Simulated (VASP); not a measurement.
# Lu3AlN4 (I-43m) in VASP: single point with PBE

Aim: the single point of Lu3AlN4 with PBE.

All numbers are computed with VASP 6.6.1; they aren't measurements. Logs are shortened: lines on timing, memory, paths and dates and some standing lists are left out, and cuts for length are marked.

## 1. The cell of the first run

The structure is cubic, space group I-43m (No. 217). The conventional cell has a = 5.820 Å, b = 5.820 Å, c = 5.820 Å, α = 90.00°, β = 90.00°, γ = 90.00°. Lu (site symmetry -42m) has 8 N at 2.39 to 2.77 Å and 4 Lu at 2.91 Å and 2 Al at 2.91 Å within 3.2 Å. Within 2.6 Å of Al (site symmetry -43m) lie 4 N at 1.93 Å. N (site symmetry 3m) has 1 Al at 1.93 Å and 3 Lu at 2.39 Å within 2.6 Å.

The cell was generated, and may not be a known phase.

## 2. Single point, PBE

Input file INCAR:

```
SYSTEM = Lu3AlN4
  PREC = Accurate
  ENCUT = 600
  EDIFF = 1E-6
  ISMEAR = 0
  SIGMA = 0.15
  LREAL = .False.
  LASPH = .True.
  NELM = 120
  ALGO = Normal
  ISIF = 2
  LWAVE = .False.
  LCHARG = .False.
  GGA = PE
  NBANDS = 59
  GGA_COMPAT = .False.
```

Input file KPOINTS:

```
Automatic mesh
0
Gamma
  3 3 3
  0 0 0
```

Input file POSCAR:

```
Lu3AlN4
1.0
   -2.9097716207      2.9097716207      2.9097716207
    2.9097716207     -2.9097716207      2.9097716207
    2.9097716207      2.9097716207     -2.9097716207
Lu Al N
3 1 4
Direct
    0.5000000000      0.0000000000      0.5000000000
    0.0000000000      0.5000000000      0.5000000000
    0.5000000000      0.5000000000      0.0000000000
    0.0000000000      0.0000000000      0.0000000000
    0.0000000000      0.0000000000      0.3822073993
    0.0000000000      0.3822073993      0.0000000000
    0.3822073993      0.0000000000      0.0000000000
    0.6177926007      0.6177926007      0.6177926007
```

Potentials or basis: VASP PAW PBE potentials, release 64 (Lu, Al, N).

On the command line:

```
cat potpaw_PBE.64/Lu/POTCAR potpaw_PBE.64/Al/POTCAR potpaw_PBE.64/N/POTCAR > POTCAR
mpirun -np 1 vasp_std > vasp.out
```

OUTCAR:

```text
SYSTEM = Lu3AlN4
   PREC = Accurate
   ENCUT = 600
   EDIFF = 1E-6
   ISMEAR = 0
   LREAL = .False.
   LASPH = .True.
   NELM = 120
   ISIF = 2
   GGA = PE

 ion  position               nearest neighbor table
   1  0.500  0.000  0.500-   6 2.39   8 2.39   7 2.39   5 2.39   5 2.77   8 2.77   7 2.77   6 2.77
                             3 2.91   3 2.91   4 2.91   4 2.91   2 2.91   2 2.91
   2  0.000  0.500  0.500-   7 2.39   8 2.39   6 2.39   5 2.39   5 2.77   6 2.77   8 2.77   7 2.77
                             3 2.91   4 2.91   4 2.91   3 2.91   1 2.91   1 2.91
   3  0.500  0.500  0.000-   5 2.39   8 2.39   7 2.39   6 2.39   8 2.77   6 2.77   7 2.77   5 2.77
                             2 2.91   1 2.91   4 2.91   2 2.91   4 2.91   1 2.91
   4  0.000  0.000  0.000-   5 1.93   6 1.93   7 1.93   8 1.93   2 2.91   3 2.91   1 2.91   2 2.91
                             1 2.91   3 2.91
   5  0.000  0.000  0.382-   4 1.93   2 2.39   1 2.39   3 2.39   2 2.77   1 2.77   3 2.77
   6  0.000  0.382  0.000-   4 1.93   3 2.39   2 2.39   1 2.39   3 2.77   2 2.77   1 2.77
   7  0.382  0.000  0.000-   4 1.93   3 2.39   1 2.39   2 2.39   3 2.77   1 2.77   2 2.77
   8  0.618  0.618  0.618-   4 1.93   2 2.39   3 2.39   1 2.39   3 2.77   1 2.77   2 2.77

  LATTYP: Found a body centered cubic cell.
 ALAT       =     5.8195432414

  Lattice vectors:

 A1 = (  -2.9097716207,   2.9097716207,   2.9097716207)
 A2 = (   2.9097716207,  -2.9097716207,   2.9097716207)
 A3 = (   2.9097716207,   2.9097716207,  -2.9097716207)

Analysis of symmetry for initial positions (statically):
=====================================================================
 Subroutine PRICEL returns:
 Original cell was already a primitive cell.

 Routine SETGRP: Setting up the symmetry group for a
 body centered cubic supercell.

 Subroutine GETGRP returns: Found 24 space group operations
 (whereof 24 operations were pure point group operations)
 out of a pool of 48 trial point group operations.

The static configuration has the point symmetry T_d .

Analysis of symmetry for dynamics (positions and initial velocities):
=====================================================================
 Subroutine PRICEL returns:
 Original cell was already a primitive cell.

 Routine SETGRP: Setting up the symmetry group for a
 body centered cubic supercell.

 Subroutine GETGRP returns: Found 24 space group operations
 (whereof 24 operations were pure point group operations)
 out of a pool of 48 trial point group operations.

The dynamic configuration has the point symmetry T_d .

 Subroutine INISYM returns: Found 24 space group operations
 (whereof 24 operations are pure point group operations),
[... 95 lines left out ...]
   POTIM  = 0.5000    time-step for ionic-motion
   TEBEG  =    0.0;   TEEND  =   0.0 temperature during run
   PSTRESS=    0.0 pullay stress
   NELECT =      98.0000    total number of electrons
   NUPDOWN=      -1.0000    fix difference up-down
   EMIN   =  10.00;   EMAX   =-10.00  energy-range for DOS
   EFERMI =   0.00;   METHOD = LEGACY
   ISMEAR =     0;   SIGMA  =   0.15  broadening in eV -4-tet -1-fermi 0-gaus
   EFERMI_NEDOS =   21; number of points for ismear=-14 and -15
   IALGO  =     38    algorithm
   IMIX   =      4    mixing-type and parameters
     AMIX     =   0.40;   BMIX     =  1.00
     AMIX_MAG =   1.60;   BMIX_MAG =  1.00
  volume/ion in A,a.u.               =      12.32        83.13
  Fermi-wavevector in a.u.,A,eV,Ry     =   1.634072  3.087949 36.330175  2.670193
  Thomas-Fermi vector in A             =   2.725772
   LORBIT       =      0    0 simple, 1 ext, 2 COOP (PROOUT), +10 PAW based schemes
   GGA     = PE    functional components
   LHFCALC =     F    Hartree Fock is set to
   AEXX    =    0.0000 exact exchange contribution
   IVDW    =     0    specifies the selected vdW correction
   LEPSILON=     F    determine dielectric tensor
   LRPA    =     F    only Hartree local field effects (RPA)
 non-spin polarized calculation
 Gauss-broadening in eV      SIGMA  =   0.15
  energy-cutoff  :      600.00
  volume of cell :       98.55
 maximum number of plane-waves:      3319
   NGX = 21   NGY = 21   NGZ = 21

 number of electron      97.9999981 magnetization

 Free energy of the ion-electron system (eV)
  ---------------------------------------------------
  ext. energy  EPLUGINS =         0.00000000
  ---------------------------------------------------
  free energy    TOTEN  =       -58.25745291 eV

  energy without entropy =      -58.25628412  energy(sigma->0) =      -58.25686852

 E-fermi :   4.7482     XC(G=0): -12.4193

 val. band max:        4.4985925704   @ k =   0.0000   0.0000   0.0000
 cond. band min:       4.9808420078   @ k =   0.0000   0.0000   0.0000
 fundamental gap:      0.4822494374
 Fermi energy:         4.7482254758

 k-point     1 :       0.0000    0.0000    0.0000
  band No.  band energies     occupation
      1     -50.8618      2.00000
      2     -50.7280      2.00000
      3     -50.7280      2.00000
      4     -22.2544      2.00000
      5     -22.2544      2.00000
      6     -22.2544      2.00000
[... 237 lines left out ...]
     58      11.6229      0.00000
     59      11.6240      0.00000

------------------------ aborting loop because EDIFF is reached ----------------------------------------

  FORCE on cell =-STRESS in cart. coord.  units (eV):
  Direction    XX          YY          ZZ          XY          YZ          ZX
  --------------------------------------------------------------------------------------
  -------------------------------------------------------------------------------------
  Total        0.0063712      0.0063712      0.0063712      0.0000000      0.0000000      0.0000000
  in kB        0.1035851      0.1035851      0.1035851      0.0000000      0.0000000      0.0000000
  external PRESSURE =       0.1035851 kB  Pullay stress =       0.0000000 kB

 VOLUME and BASIS-vectors are now :
 -----------------------------------------------------------------------------
  energy-cutoff  :      600.00
  volume of cell :       98.55
      direct lattice vectors                 reciprocal lattice vectors
    -2.909771621  2.909771621  2.909771621     0.000000000  0.171834792  0.171834792
     2.909771621 -2.909771621  2.909771621     0.171834792  0.000000000  0.171834792
     2.909771621  2.909771621 -2.909771621     0.171834792  0.171834792  0.000000000

 POSITION                                       TOTAL-FORCE (eV/Angst)
 -----------------------------------------------------------------------------------
      0.00000      2.90977      0.00000         0.000000      0.000000      0.000000
      2.90977      0.00000      0.00000         0.000000      0.000000      0.000000
      0.00000      0.00000      2.90977         0.000000      0.000000      0.000000
      0.00000      0.00000      0.00000         0.000000      0.000000      0.000000
      1.11214      1.11214     -1.11214         0.001621      0.001621     -0.001621
      1.11214     -1.11214      1.11214         0.001621     -0.001621      0.001621
     -1.11214      1.11214      1.11214        -0.001621      0.001621      0.001621
      1.79764      1.79764      1.79764        -0.001621     -0.001621     -0.001621
 -----------------------------------------------------------------------------------
    total drift:                               -0.000000     -0.000000     -0.000000

  FREE ENERGIE OF THE ION-ELECTRON SYSTEM (eV)
  ---------------------------------------------------
  free  energy   TOTEN  =       -58.2574529114 eV

  energy  without entropy=      -58.2562841242  energy(sigma->0) =      -58.25686852
```

OSZICAR:

```text
N       E                     dE             d eps       ncg     rms          rms(c)
DAV:   1     0.105501754518E+04    0.10550E+04   -0.36460E+04   731   0.573E+03
DAV:   2     0.150350916543E+03   -0.90467E+03   -0.85533E+03   595   0.998E+02
DAV:   3    -0.386047097859E+02   -0.18896E+03   -0.17823E+03   526   0.256E+02
DAV:   4    -0.653195746922E+02   -0.26715E+02   -0.26275E+02   624   0.868E+01
DAV:   5    -0.677262767005E+02   -0.24067E+01   -0.23943E+01   792   0.225E+01    0.202E+01
DAV:   6    -0.573178174441E+02    0.10408E+02   -0.42756E+01   848   0.910E+01    0.839E+00
DAV:   7    -0.584150305273E+02   -0.10972E+01   -0.13538E+01   704   0.219E+01    0.590E+00
DAV:   8    -0.583466435893E+02    0.68387E-01   -0.32092E+00   824   0.120E+01    0.242E+00
DAV:   9    -0.582411147861E+02    0.10553E+00   -0.69463E-01   872   0.109E+01    0.722E-01
DAV:  10    -0.582552733435E+02   -0.14159E-01   -0.13173E-01   693   0.333E+00    0.315E-01
DAV:  11    -0.582571498006E+02   -0.18765E-02   -0.19952E-02   712   0.129E+00    0.195E-01
DAV:  12    -0.582574085575E+02   -0.25876E-03   -0.29718E-03   680   0.803E-01    0.444E-02
DAV:  13    -0.582574418453E+02   -0.33288E-04   -0.74650E-04   744   0.382E-01    0.287E-02
DAV:  14    -0.582574475087E+02   -0.56634E-05   -0.27360E-04   682   0.193E-01    0.161E-02
DAV:  15    -0.582574517124E+02   -0.42036E-05   -0.72005E-05   672   0.886E-02    0.355E-03
DAV:  16    -0.582574526585E+02   -0.94612E-06   -0.15214E-05   557   0.238E-02    0.357E-03
DAV:  17    -0.582574529114E+02   -0.25292E-06   -0.53430E-07   328   0.666E-03
   1 F= -.58257453E+02 E0= -.58256869E+02  d E =-.116879E-02
```

It took 64 s on 1 thread of Intel Xeon 8481C, shared host; peak memory 0.26 GiB.

What came out:

* Free energy: -58.2575 eV
* Pressure: 0.0 GPa
* Band gap on the k mesh: 0.48 eV

Forces in eV/Å, atoms in the order of the input:
```
Lu   0.000  0.000  0.000
Lu   0.000  0.000  0.000
Lu   0.000  0.000  0.000
Al   0.000  0.000  0.000
N    0.002  0.002 -0.002
N    0.002 -0.002  0.002
N   -0.002  0.002  0.002
N   -0.002 -0.002 -0.002
```

Caveat: the k points lie up to 0.51 Å⁻¹ apart; semilocal functionals underestimate gaps, and a narrow one can read as zero; spin-orbit coupling is left out, which moves the levels of the heavy elements.
